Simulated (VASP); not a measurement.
Write the native input for VASP 6.6.1 that does the following.

```yaml
Task: single point
Functional: PBE
Dispersion: D3(BJ)
Potentials_or_basis: VASP PAW PBE potentials, release 64 (Mo_sv, Se)
Cutoff: 400 eV
k_mesh: 1 × 1 × 1
Occupations: fermi-dirac, width 0.02 eV
Spin: no spin polarisation
Dipole_correction: no
Further_INCAR_settings: ALGO = Normal; EDIFF = 1e-06; NBANDS = 136; NELMDL = -8
```

The structure of MoSe2 lies in POSCAR:

```
MoSe2
1.0
    9.9600000000      0.0000000000      0.0000000000
   -4.9800000000      8.6256130000      0.0000000000
    0.0000000000      0.0000000000     15.1500000000
Mo Se
9 18
Direct
    0.0093426483      0.0007535696      0.2019867987
    0.0156269982      0.3566355226      0.1851683168
    0.0014692620      0.6615529818      0.1849768977
    0.3433028346      0.0052402073      0.1964950495
    0.3510768317      0.3252058723      0.1947986799
    0.3621882228      0.6655411042      0.1921320132
    0.6862591899      0.0050083397      0.1955775578
    0.6806908989      0.3268637255      0.1961782178
    0.6836559878      0.6591995259      0.1939141914
    0.2172643720      0.1073199087      0.3022772277
    0.2175758678      0.0933846673      0.0849768977
    0.2412941582      0.4523272723      0.2933399340
    0.2370671930      0.4657408117      0.0764026403
    0.2229123700      0.7712263465      0.2905676568
    0.2373083955      0.7941348632      0.0841584158
    0.5657575535      0.1124789624      0.2994455446
    0.5582938650      0.1156439548      0.0736633663
    0.5810407963      0.4376036810      0.3018943894
    0.5690232977      0.4475044266      0.0909240924
    0.5940446501      0.7797358866      0.2950825083
    0.5871056746      0.7920828352      0.0807062706
    0.8911676074      0.1499255763      0.2964422442
    0.8918792577      0.1164091178      0.0911551155
    0.8816974731      0.4465073961      0.3151815182
    0.8767855306      0.4454987721      0.0783894389
    0.9040246274      0.7663223472      0.3007656766
    0.8880152629      0.7831791201      0.0826534653
```

These files were run (other wordings do the same):

INCAR

```
  PREC = Accurate
  ENCUT = 400
  EDIFF = 1E-6
  ISMEAR = -1
  SIGMA = 0.02
  LREAL = F
  LASPH = T
  NELM = 120
  ALGO = Normal
  ISIF = 2
  LWAVE = F
  LCHARG = F
  GGA = PE
  IVDW = 12
  NBANDS = 136
  GGA_COMPAT = F
  NELMDL = -8
```

KPOINTS

```
Automatic mesh
0
Gamma
  1 1 1
```

Potentials or basis: VASP PAW PBE potentials, release 64 (Mo_sv, Se).

The run is started by

```bash
$ cat potpaw_PBE.64/Mo_sv/POTCAR potpaw_PBE.64/Se/POTCAR > POTCAR
$ mpirun -np 1 vasp_gam > vasp.out
```

Results of the run:

The largest force is 3.474 eV/Å and the dispersion energy per atom is -0.343 eV.

Caveat: the k points lie up to 0.73 Å⁻¹ apart; the atoms stand as in a frame of molecular dynamics.

Wall time 6 min on 1 thread of Intel(R) Xeon(R) 6975P-C (Granite Rapids), on a shared host, peak memory 0.92 GiB.
